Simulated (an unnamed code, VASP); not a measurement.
## Two plane-wave programs on OsC3

```
Os C
1.0
     3.24901    0.00000    0.00000
     0.00000    3.24901    0.00000
     0.00000    0.00000    3.24901
Os C
1 3
Cartesian
  0.0000 0.0000 0.0000
  0.0000 1.6245 1.6245
  1.6245 0.0000 1.6245
  1.6245 1.6245 0.0000
```

Alike in both runs: functional PBE; k mesh 6 × 6 × 6; occupations gaussian, width 0.1 eV; no spin polarisation.

The unnamed code relaxed the structure, and its values are those at the end. VASP's run is a single point on that final structure, the one shown.

|  | VASP | unnamed code |
| --- | --- | --- |
| version | VASP 6.6.1 | unnamed code |
| potentials or method | VASP PAW PBE potentials, release 64 (Os, C) | scalar-relativistic, plane waves, PAW |
| plane-wave cutoff (eV) | 520 | 420 |
| valence electrons in the cell | 20 | 28 |

VASP gave:

```
gap on the k mesh at the Fermi level (eV) : none
pressure (GPa)                            : 1.9
```

Question: Estimate the unnamed code's values.

Answer: gap on the k mesh at the Fermi level (eV): none; pressure (GPa): -0.1.

A gap of «none» marks a metal or a gap that the smearing closes. With one functional, cell and mesh, what is left measures potentials, basis and numerics. VASP's potentials hold 20 valence electrons a cell and the unnamed code's 28, so a difference there can come from the potentials and not from the codes.

Neither program's run includes spin-orbit coupling.

Cost of the runs:

- unnamed code: 2.1 s of wall time on 1 thread of an Intel Xeon 6975P-C (Granite Rapids), started by `dft run input.yaml --threads 1 --pin off --max-ram 2560MiB --backend cpu --events-out ev --progress --plain --runs-dir out`.

Each run was timed once on a host shared with other jobs, which can slow it. The unnamed code's time covers its whole relaxation, of 4 steps. The unnamed code was a development build.
